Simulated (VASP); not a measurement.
Write the native input for VASP 6.6.1 that does the following.

```yaml
Task: relaxation of the atoms
Functional: PBEsol
Potentials_or_basis: VASP PAW PBE potentials, release 64 (B, N)
Cutoff: 520 eV
k_mesh: 9 × 9 × 1
Occupations: fermi-dirac, width 0.05 eV
Spin: no spin polarisation
Dipole_correction: no
Further_INCAR_settings: ALGO = Normal; EDIFF = 1e-07; NELMDL = -8; IBRION = 2; EDIFFG = -0.03; NSW = 100
```

The structure of BN lies in POSCAR:

```
BN
1.0
    2.5537100000      0.0000000000      0.0000000000
   -1.2768550000      2.2115770000      0.0000000000
    0.0000000000      0.0000000000     15.0000000000
B N
1 1
Direct
    0.3333330000      0.6666670000      0.5000000000
    0.6666670000      0.3333330000      0.5000000000
```

These files were run (other wordings do the same):

INCAR

```
SYSTEM = BN
PREC = Accurate
ENCUT = 520
EDIFF = 1E-7
ISMEAR = -1
SIGMA = 0.05
LREAL = .FALSE.
LASPH = .TRUE.
NELM = 120
ALGO = Normal
ISIF = 2
LWAVE = .FALSE.
LCHARG = .FALSE.
GGA = PS
IBRION = 2
NSW = 100
EDIFFG = -0.03
GGA_COMPAT = .FALSE.
NELMIN = 4
NELMDL = -8
```

KPOINTS

```
regular mesh
0
G
  9 9 1
  0 0 0
```

Potentials or basis: VASP PAW PBE potentials, release 64 (B, N).

The run is started by

```console
$ cat potpaw_PBE.64/B/POTCAR potpaw_PBE.64/N/POTCAR > POTCAR
$ mpirun -np 1 vasp_std > vasp.out
```

It gave:

```
Band gap on the k mesh : 4.49 eV, direct
```

Caveat: the relaxation stopped at its first step, so nothing moved.

Run time: 12 s on 1 thread of Intel(R) Xeon(R) Platinum 8375C CPU @ 2.90GHz (Ice Lake), on a shared host, peak memory 0.19 GiB.
